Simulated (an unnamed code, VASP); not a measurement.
# SnSe2: VASP beside the unnamed code

Contents of INCAR:

```
SYSTEM = SnSe2
PREC = Accurate
ENCUT = 600
EDIFF = 1E-6
ISMEAR = 0
SIGMA = 0.1
LREAL = .False.
LASPH = .True.
NELM = 80
ALGO = Normal
ISIF = 3
LWAVE = .False.
LCHARG = .False.
GGA = PE
IBRION = 2
NSW = 90
EDIFFG = -0.04
```

KPOINTS

```
Automatic mesh
0
Gamma
  4 4 4
  0 0 0
```

The input POSCAR:

```
SnSe2
1.0
    4.5583293000      0.0000000000      0.0000000000
    0.0000000000      4.5583293000      0.0000000000
    0.0000000000      0.0000000000      4.6318689800
Sn Se
1 2
Direct
    0.0000000000      0.0000000000      0.7045486300
    0.5000000000      0.0000000000      0.7145153000
    0.0000000000      0.5000000000      0.7145153000
```

Input for the unnamed code:

```yaml
crystal:
  lattice:
    - [4.5583293, 0.0, 0.0]
    - [0.0, 4.5583293, 0.0]
    - [0.0, 0.0, 4.63186898]
  atoms:
    - { symbol: Sn, position: [0.0, 0.0, 0.70454863] }
    - { symbol: Se, position: [0.5, 0.0, 0.7145153] }
    - { symbol: Se, position: [0.0, 0.5, 0.7145153] }
basis:
  ecutwfc: 420
kpoints:
  mp_grid: { grid: [4, 4, 4] }
hamiltonian:
  xc: pbe
scf:
  occupations: { method: gaussian, width: 0.1 }
  lower_state_search: "off"
output:
  forces: true
  stress: true
  eigenvalues: true
relax:
  adjacent_minimum: "off"
  f_tol: 0.04
  max_steps: 70
  cell: { stress_tol: 0.4 }
```

Alike in both runs: task relaxation of cell and atoms; functional PBE; k mesh 4 × 4 × 4; occupations gaussian, width 0.1 eV; no spin polarisation.

```csv
,VASP,unnamed code
version,VASP 6.6.1,unnamed code
potentials or method,"VASP PAW PBE potentials, release 64 (Sn_d, Se), cutoff 600 eV","scalar-relativistic, plane waves, PAW"
valence electrons in the cell,26,46
```

The unnamed code gave:

* gap on the k mesh at the Fermi level, each at its own relaxed structure (eV): none
* relaxed volume (Å³/atom): 47.04
* relaxed cell length with the largest relative difference (Å): 5.303

Task: Which values does VASP return?

Result: gap on the k mesh at the Fermi level, each at its own relaxed structure (eV): none; relaxed volume (Å³/atom): 55.05; relaxed cell length with the largest relative difference (Å): 5.823.

A gap of «none» marks a metal or a gap that the smearing closes. One of these differences is far larger than is usual between the two programs; its cause wasn't traced. VASP's potentials hold 26 valence electrons a cell and the unnamed code's 46, so a difference there can come from the potentials and not from the codes.

Noted on VASP's run: the volume moved by over 15 %.

Cost of the runs:

- unnamed code: 18 s of wall time on 1 thread of an AMD EPYC 9R45 (Zen 5), started by `dft run input.yaml --threads 1 --pin off --max-ram 2560MiB --backend cpu --events-out ev --progress --plain --runs-dir out`.

Each run was timed once on a host shared with other jobs, which can slow it. The unnamed code's time covers its whole relaxation, of 8 steps. The unnamed code was a development build.
